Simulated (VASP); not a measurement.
Crystal: Fe.

```
Fe
1.0
     0.00000    2.37554    2.37554
     2.37554    0.00000    2.37554
     2.37554    2.37554    0.00000
Fe
2
Direct
  0.50000 0.50000 0.50000
  0.75000 0.75000 0.75000
```

* Program: VASP 6.6.1
* Task: relaxation of cell and atoms
* Functional: PBEsol
* Potentials or basis: VASP PAW PBE potentials, release 64 (Fe)
* Cutoff: 600 eV
* k mesh: 6 × 6 × 6
* Occupations: gaussian, width 0.1 eV
* Spin: no spin polarisation

At the start: pressure 4.1 GPa; volume 13.41 Å³/atom.

Where does the relaxation end?

Over 3 steps the energy falls by 3.9 meV/atom and the volume is 13.72 Å³/atom (+2.3 %); space group Fd-3m (No. 227, to 0.05 Å).

Step by step:
```tsv
step	energy change (eV)	largest force (eV/Å)	pressure (GPa)	volume (Å³)
1	0.0000	0.0000	4.09	26.81
2	0.0021	0.0000	-4.23	28.16
3	-0.0077	0.0000	-0.01	27.43
```

Final structure:
```
Fe
1.0
     0.00000    2.39378    2.39378
     2.39378    0.00000    2.39378
     2.39378    2.39378    0.00000
Fe
2
Direct
  0.50000 0.50000 0.50000
  0.75000 0.75000 0.75000
```

Caveat: the k points lie up to 0.38 Å⁻¹ apart in the final cell; the PAW data sets were made with another functional, which shifts forces and pressure a little; the run has no spin polarisation.

The PBEsol cell relaxation behind this (2 atoms in its input) took 21 s on one MPI rank of Intel Xeon Platinum 8488C (Sapphire Rapids). Command: `mpirun -np 1 vasp_std > vasp.out`. The host was shared, so the time is rough.
